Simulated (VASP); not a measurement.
Here is a VASP 6.6.1 calculation.

Contents of INCAR:

```
  ALGO = Normal
  EDIFF = 1E-6
  ENCUT = 520
  GGA = PS
  ISIF = 2
  ISMEAR = 0
  IVDW = 12
  LASPH = True
  LCHARG = True
  LELF = True
  LREAL = False
  LVHAR = True
  LWAVE = False
  NBANDS = 12
  NELM = 60
  PREC = Accurate
  SIGMA = 0.15
```

Contents of KPOINTS:

```
k-points
0
Gamma
  18 18 18
```

Contents of POSCAR:

```
P
1.0
   -1.6915100431      2.5151650373      1.8914756582
    1.6915100431     -2.5151650373      1.8914756582
    1.6915100431      2.5151650373     -1.8914756582
P
2
Direct
    0.8033091100      0.0533091100      0.7500000000
    0.1966908900      0.9466908900      0.2500000000
```

Potentials or basis: VASP PAW PBE potentials, release 64 (P).

The run is started by

```sh
$ cat potpaw_PBE.64/P/POTCAR > POTCAR
$ mpirun -np 1 vasp_std > vasp.out
```

(1) Estimate the band gap on the k mesh.

(2) What does it give for the largest force?

Results:

(1) zero (bands 5 and 6 overlap by 0.97 eV).

(2) 0.153 eV/Å.

Caveat: the cell differs from its parent crystal (strain +0.0175 x Voigt [0, 0, 1, 0, 0, 0]); the cell stands under tension; the PAW data sets were made with another functional, which shifts forces and pressure a little.

The PBEsol+D3(BJ) single point behind this (2 atoms in its input) took 1.7 min (wall time) on one MPI rank of Intel Xeon 6975P-C (Granite Rapids). The host was shared, so the time is rough.
